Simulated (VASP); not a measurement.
Set up this calculation in VASP 6.6.1, as the native input.

| Property | Result |
| --- | --- |
| Task | single point |
| Functional | PBEsol |
| Potentials or basis | VASP PAW PBE potentials, release 64 (Mg, Se) |
| Cutoff | 600 eV |
| k mesh | 6 × 6 × 4 |
| Occupations | gaussian, width 0.05 eV |
| Spin | no spin polarisation |
| Dipole correction | no |
| Further INCAR settings | ALGO = Normal; EDIFF = 1e-06; NBANDS = 16 |

The structure of MgSe lies in POSCAR:

```
MgSe
1.0
    4.1652712019      0.0000000000      0.0000000000
   -2.0826356009      3.6072306745      0.0000000000
    0.0000000000      0.0000000000      6.9626673410
Mg Se
2 2
Direct
    0.6666666667      0.3333333333      0.4681238471
    0.3333333333      0.6666666667      0.9681238471
    0.6666666667      0.3333333333      0.8773908112
    0.3333333333      0.6666666667      0.3773908112
```

This cell differs from its parent crystal: atoms shifted along a free coordinate, c/a of the conventional cell at fixed volume 1.6716.

One way to write it, as run:

INCAR

```
ALGO = Normal ; EDIFF = 1E-6
ENCUT = 600 ; GGA = PS
GGA_COMPAT = F ; ISIF = 2
ISMEAR = 0 ; LASPH = T
LCHARG = F ; LREAL = F
LWAVE = F ; NBANDS = 16
NELM = 120 ; PREC = Accurate
SIGMA = 0.05
```

KPOINTS

```
k-points
0
Gamma
  6 6 4
```

Potentials or basis: VASP PAW PBE potentials, release 64 (Mg, Se).

The run is started by

```bash
$ cat potpaw_PBE.64/Mg/POTCAR potpaw_PBE.64/Se/POTCAR > POTCAR
$ mpirun -np 1 vasp_std > vasp.out
```

It gave:

The pressure is 1.2 GPa. The largest force is 0.726 eV/Å. The band gap on the k mesh is 2.34 eV.

Caveat: the stress differs along the axes, from -4 to 4 GPa; the PAW data sets were made with another functional, which shifts forces and pressure a little.

Wall time 20 s on 1 thread of Intel(R) Xeon(R) 6975P-C (Granite Rapids) (shared host), peak memory 0.25 GiB.
